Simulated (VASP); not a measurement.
# Ge2Sb2Te5 (P-3m1) in VASP: notebook, part 2 of 2

VASP 6.6.1.

## (3) Single point, PBE (the distance across one plane changed)

INCAR reads:

```
PREC = Accurate
ENCUT = 520
EDIFF = 1E-6
ISMEAR = 0
SIGMA = 0.15
LREAL = False
LASPH = True
NELM = 80
ALGO = Normal
ISIF = 2
LWAVE = False
LCHARG = True
GGA = PE
LELF = True
LVHAR = True
NBANDS = 44
```

KPOINTS reads:

```
regular mesh
0
Gamma
  11 11 3
```

POSCAR reads:

```
Ge2Sb2Te5
1.0
   -4.2638280272      0.0000000000      0.0000000000
   -2.1319140136     -3.6925833890      0.0000000000
    0.0000000000      0.0000000000     18.8157398959
Ge Sb Te
2 2 5
Direct
    0.0000000000      0.0000000000      0.7989151747
    1.0000000000      1.0000000000      0.1612245804
    0.3333333333      0.3333333333      0.5878558738
    0.6666666667      0.6666666667      0.3722838813
    1.0000000000      1.0000000000      0.4800698776
    0.3333333333      0.3333333333      0.2794680814
    0.6666666667      0.6666666667      0.6806716737
    0.3333333333      0.3333333333      0.8741150864
    0.6666666667      0.6666666667      0.0860246687
```

Potentials or basis: VASP PAW PBE potentials, release 64 (Ge_d, Sb, Te).

Launch:

```console
cat potpaw_PBE.64/Ge_d/POTCAR potpaw_PBE.64/Sb/POTCAR potpaw_PBE.64/Te/POTCAR > POTCAR
mpirun -np 1 vasp_std > vasp.out
```

OUTCAR:

```text
PREC = Accurate
   ENCUT = 520
   EDIFF = 1E-6
   ISMEAR = 0
   LREAL = False
   LASPH = True
   NELM = 80
   ISIF = 2
   GGA = PE

 ion  position               nearest neighbor table
   1  0.000  0.000  0.799-   8 2.84   8 2.84   8 2.84
   2  0.000  0.000  0.161-   9 2.84   9 2.84   9 2.84
   3  0.333  0.333  0.588-   7 3.02   7 3.02   7 3.02   5 3.19   5 3.19   5 3.19
   4  0.667  0.667  0.372-   6 3.02   6 3.02   6 3.02   5 3.19   5 3.19   5 3.19
[... 1349 lines left out ...]
  Total       -0.3584622     -0.3584622      0.0279745      0.0000000      0.0000000      0.0000000
  in kB       -1.9386646     -1.9386646      0.1512942      0.0000000      0.0000000      0.0000000
  external PRESSURE =      -1.2420117 kB  Pullay stress =       0.0000000 kB

 VOLUME and BASIS-vectors are now :
 -----------------------------------------------------------------------------
  energy-cutoff  :      520.00
  volume of cell :      296.25
      direct lattice vectors                 reciprocal lattice vectors
    -4.263828027  0.000000000  0.000000000    -0.234531035  0.135406556  0.000000000
    -2.131914014 -3.692583389  0.000000000     0.000000000 -0.270813112  0.000000000
     0.000000000  0.000000000 18.815739896     0.000000000  0.000000000  0.053146993

 POSITION                                       TOTAL-FORCE (eV/Angst)
 -----------------------------------------------------------------------------------
      0.00000      0.00000     15.03218        -0.000000      0.000000      0.006991
      0.00000      0.00000      3.03356         0.000000      0.000000     -0.006991
     -2.13191     -1.23086     11.06094        -0.000000      0.000000     -0.018408
     -4.26383     -2.46172      7.00480        -0.000000      0.000000      0.018408
      0.00000      0.00000      9.03287        -0.000000      0.000000     -0.000000
     -2.13191     -1.23086      5.25840        -0.000000     -0.000000     -0.018542
     -4.26383     -2.46172     12.80734        -0.000000      0.000000      0.018542
     -2.13191     -1.23086     16.44712        -0.000000     -0.000000      0.011860
     -4.26383     -2.46172      1.61862         0.000000      0.000000     -0.011860
 -----------------------------------------------------------------------------------
    total drift:                               -0.000000     -0.000000      0.000039

  FREE ENERGIE OF THE ION-ELECTRON SYSTEM (eV)
  ---------------------------------------------------
  free  energy   TOTEN  =       -33.8442727458 eV

  energy  without entropy=      -33.8383886809  energy(sigma->0) =      -33.84133071
```

stdout:

```text
POSCAR found type information on POSCAR GeSbTe
 POSCAR found :  3 types and       9 ions
 scaLAPACK will be used
 LDA part: xc-table for (Slater+PW92), standard interpolation
 POSCAR, INCAR and KPOINTS ok, starting setup
 FFT: planning ... GRIDC
 FFT: planning ... GRID_SOFT
 FFT: planning ... GRID
 WAVECAR not read
 entering main loop
```

Wall time 6.2 min (1 thread of Intel Xeon 6975P-C (Granite Rapids), shared host); peak memory 0.7 GiB.

What came out:

```
Free energy            : -33.8443 eV
Pressure               : -0.1 GPa
Largest force          : 0.019 eV/Å
Band gap on the k mesh : 0.04 eV (least direct gap 0.12 eV)
```

Forces on the atoms (eV/Å):
```
Ge   0.000  0.000  0.007
Ge   0.000  0.000 -0.007
Sb   0.000  0.000 -0.018
Sb   0.000  0.000  0.018
Te   0.000  0.000  0.000
Te   0.000  0.000 -0.019
Te   0.000  0.000  0.019
Te   0.000  0.000  0.012
Te   0.000  0.000 -0.012
```

Caveat: the cell differs from its parent crystal (the distance across one plane changed); the smearing spreads over this small gap; spin-orbit coupling is left out, which moves the levels of the heavy elements; this functional lacks dispersion, which binds layers or chains, so the pressure and a relaxed spacing across them are unreliable. A k mesh can miss the band edges.

## (4) Single point, PBE (the distance across one plane changed)

INCAR reads:

```
SYSTEM = Ge2Sb2Te5
ALGO = Normal ; EDIFF = 1E-6
ENCUT = 520 ; GGA = PE
ISIF = 2 ; ISMEAR = 0
LASPH = .True. ; LCHARG = .True.
LELF = .True. ; LREAL = .False.
LVHAR = .True. ; LWAVE = .False.
NBANDS = 44 ; NELM = 60
PREC = Accurate ; SIGMA = 0.15
```

KPOINTS reads:

```
k-points
0
Gamma
  11 11 3
  0 0 0
```

POSCAR reads:

```
Ge2Sb2Te5
1.0
   -4.2638280272      0.0000000000      0.0000000000
   -2.1319140136     -3.6925833890      0.0000000000
    0.0000000000      0.0000000000     19.0657398959
Ge Sb Te
2 2 5
Direct
    0.0000000000      0.0000000000      0.7884393791
    1.0000000000      1.0000000000      0.1591105190
    0.3333333333      0.3333333333      0.5801475987
    0.6666666667      0.6666666667      0.3674022994
    1.0000000000      1.0000000000      0.4737749491
    0.3333333333      0.3333333333      0.2758035491
    0.6666666667      0.6666666667      0.6717463491
    0.3333333333      0.3333333333      0.8626532300
    0.6666666667      0.6666666667      0.0848966681
```

Launch:

```console
cat potpaw_PBE.64/Ge_d/POTCAR potpaw_PBE.64/Sb/POTCAR potpaw_PBE.64/Te/POTCAR > POTCAR
mpirun -np 1 vasp_std > vasp.out
```

Run time: 5.3 min. Hardware: 1 thread of AMD EPYC 9R45 (Zen 5), shared host; peak memory 0.69 GiB.

Results (log left out):

```yaml
Free_energy: -33.8404 eV
Pressure: -0.1 GPa
Largest_force: 0.020 eV/Å
Band_gap_on_the_k_mesh: 0.07 eV (least direct gap 0.21 eV)
```

Forces on the atoms (eV/Å):
```
Ge   0.000  0.000  0.011
Ge   0.000  0.000 -0.011
Sb   0.000  0.000 -0.019
Sb   0.000  0.000  0.019
Te   0.000  0.000  0.000
Te   0.000  0.000 -0.020
Te   0.000  0.000  0.020
Te   0.000  0.000  0.008
Te   0.000  0.000 -0.008
```

Stress tensor (GPa, compression positive):
```
-0.21  0.00  0.00
 0.00 -0.21  0.00
 0.00  0.00  0.03
```

Levels at points of the mesh, in eV from the valence-band top:
| k point | band 30 | band 31 | band 32 | band 33 | band 34 | band 35 | band 36 | band 37 | band 38 | band 39 |
| --- | --- | --- | --- | --- | --- | --- | --- | --- | --- | --- |
| (0.00, 0.00, 0.00) | -1.20 | -1.20 | -0.98 | -0.87 | -0.14 | 0.07 | 0.34 | 0.34 | 1.22 | 1.22 |

Caveat: the cell differs from its parent crystal (the distance across one plane changed); the smearing spreads over this small gap; spin-orbit coupling is left out, which moves the levels of the heavy elements; this functional lacks dispersion, which binds layers or chains, so the pressure and a relaxed spacing across them are unreliable. A k mesh can miss the band edges.

## (5) Single point, PBE (the distance across one plane changed)

INCAR reads:

```
  PREC = Accurate
  ENCUT = 520
  EDIFF = 1E-7
  ISMEAR = 0
  SIGMA = 0.15
  LREAL = F
  LASPH = T
  NELM = 80
  ALGO = Normal
  ISIF = 2
  LWAVE = F
  LCHARG = F
  GGA = PE
  NBANDS = 44
```

KPOINTS reads:

```
Automatic mesh
0
Gamma
  11 11 3
```

POSCAR reads:

```
Ge2Sb2Te5
1.0
   -4.2638280272      0.0000000000      0.0000000000
   -2.1319140136     -3.6925833890      0.0000000000
    0.0000000000      0.0000000000     19.5657398959
Ge Sb Te
2 2 5
Direct
    0.0000000000      0.0000000000      0.7682909108
    1.0000000000      1.0000000000      0.1550444699
    0.3333333333      0.3333333333      0.5653220004
    0.6666666667      0.6666666667      0.3580133803
    1.0000000000      1.0000000000      0.4616676904
    0.3333333333      0.3333333333      0.2687554244
    0.6666666667      0.6666666667      0.6545799564
    0.3333333333      0.3333333333      0.8406082362
    0.6666666667      0.6666666667      0.0827271445
```

Launch:

```console
cat potpaw_PBE.64/Ge_d/POTCAR potpaw_PBE.64/Sb/POTCAR potpaw_PBE.64/Te/POTCAR > POTCAR
mpirun -np 1 vasp_std > vasp.out
```

Run time: 7.7 min. Hardware: 1 thread of AMD EPYC 9R45 (Zen 5), shared host; peak memory 0.71 GiB.

It converged, with:

```yaml
Free_energy: -33.8341 eV
Pressure: -0.2 GPa
Largest_force: 0.023 eV/Å
Band_gap_on_the_k_mesh: 0.12 eV (least direct gap 0.35 eV)
```

Forces in eV/Å, atoms in the order of the input:
```
Ge   0.000  0.000  0.012
Ge   0.000  0.000 -0.012
Sb   0.000  0.000 -0.021
Sb   0.000  0.000  0.021
Te   0.000  0.000  0.000
Te   0.000  0.000 -0.023
Te   0.000  0.000  0.023
Te   0.000  0.000  0.002
Te   0.000  0.000 -0.002
```

Stress tensor (GPa, compression positive):
```
-0.26  0.00  0.00
 0.00 -0.26  0.00
 0.00  0.00  0.03
```

Levels at points of the mesh, in eV from the valence-band top:
```
           k point  band 30  band 31  band 32  band 33  band 34  band 35  band 36  band 37  band 38  band 39
(0.00, 0.00, 0.00)    -1.15    -1.15    -0.95    -0.71    -0.23     0.12     0.38     0.38     1.27     1.27
```

Caveat: the cell differs from its parent crystal (the distance across one plane changed); spin-orbit coupling is left out, which moves the levels of the heavy elements; this functional lacks dispersion, which binds layers or chains, so the pressure and a relaxed spacing across them are unreliable.

## (6) Overview

| cell | gap on the mesh (eV) | pressure (GPa) | largest force (eV/Å) |
| --- | --- | --- | --- |
| a = 4.264, b = 4.264, c = 18.566 Å, angles 90.0, 90.0, 60.0°, 9 atoms | 0.01 | -0.1 | 0.02 |
| a = 4.264, b = 4.264, c = 18.816 Å, angles 90.0, 90.0, 60.0°, 9 atoms | 0.04 | -0.1 | 0.02 |
| a = 4.264, b = 4.264, c = 19.066 Å, angles 90.0, 90.0, 60.0°, 9 atoms | 0.07 | -0.1 | 0.02 |
| a = 4.264, b = 4.264, c = 19.566 Å, angles 90.0, 90.0, 60.0°, 9 atoms | 0.12 | -0.2 | 0.02 |

Alike in all rows: task single point; level PBE; potentials or basis VASP PAW PBE potentials, release 64 (Ge_d, Sb, Te); no spin polarisation; k mesh 11 × 11 × 3; cutoff (eV) 520; smearing gaussian 0.15 eV.

Caveats: spin-orbit coupling is left out, which moves the levels of the heavy elements; this functional lacks dispersion, which binds layers or chains, so the pressure and a relaxed spacing across them are unreliable; the smearing spreads over this small gap (at least some runs).

Absolute energies hang on the potentials; compare differences alone.
